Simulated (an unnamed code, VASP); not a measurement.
## Li2S in VASP and in the unnamed code

```
CELL_PARAMETERS angstrom
0.00000 2.82766 2.82766
2.82766 0.00000 2.82766
2.82766 2.82766 0.00000
ATOMIC_POSITIONS crystal
Li 0.25000 0.25000 0.25000
Li 0.75000 0.75000 0.75000
S 0.00000 0.00000 0.00000
```

Alike in both runs: functional PBEsol; k mesh 6 × 6 × 6; occupations gaussian, width 0.02 eV; no spin polarisation.

The unnamed code relaxed the structure, and its values are those at the end. VASP's run is a single point on that final structure, the one shown.

|  | VASP | unnamed code |
| --- | --- | --- |
| version | VASP 6.6.1 | unnamed code |
| potentials or method | VASP PAW PBE potentials, release 64 (Li_sv, S), cutoff 750 eV | scalar-relativistic, plane waves, PAW |
| valence electrons in the cell | 12 | 12 |

```tsv
	VASP	unnamed code	unnamed code less VASP
gap on the k mesh at the Fermi level (eV)	3.20	3.20	0.000
least direct gap on the mesh (eV)	4.21	4.21	-0.002
pressure (GPa)	-0.1	0.0	+0.05
```

VASP's potentials were made for PBE, not for PBEsol. With one functional, cell and mesh, what is left measures potentials, basis and numerics.

Time and hardware:

|  | VASP | unnamed code |
| --- | --- | --- |
| wall time | not given | 3.7 s |
| run on | 1 core | 1 thread |
| processor | Intel Xeon 8259CL | Arm Neoverse V1 |
| launch command | `mpirun -np 1 vasp_std > vasp.out` | `dft run input.yaml --threads 1 --pin off --max-ram 2560MiB --backend cpu --events-out ev --progress --plain --runs-dir out` |

Each time is that of a single run on a shared host, so it is rough. The unnamed code's time covers its whole relaxation, of 5 steps. The unnamed code was a development build. These times show the scale of the cost.
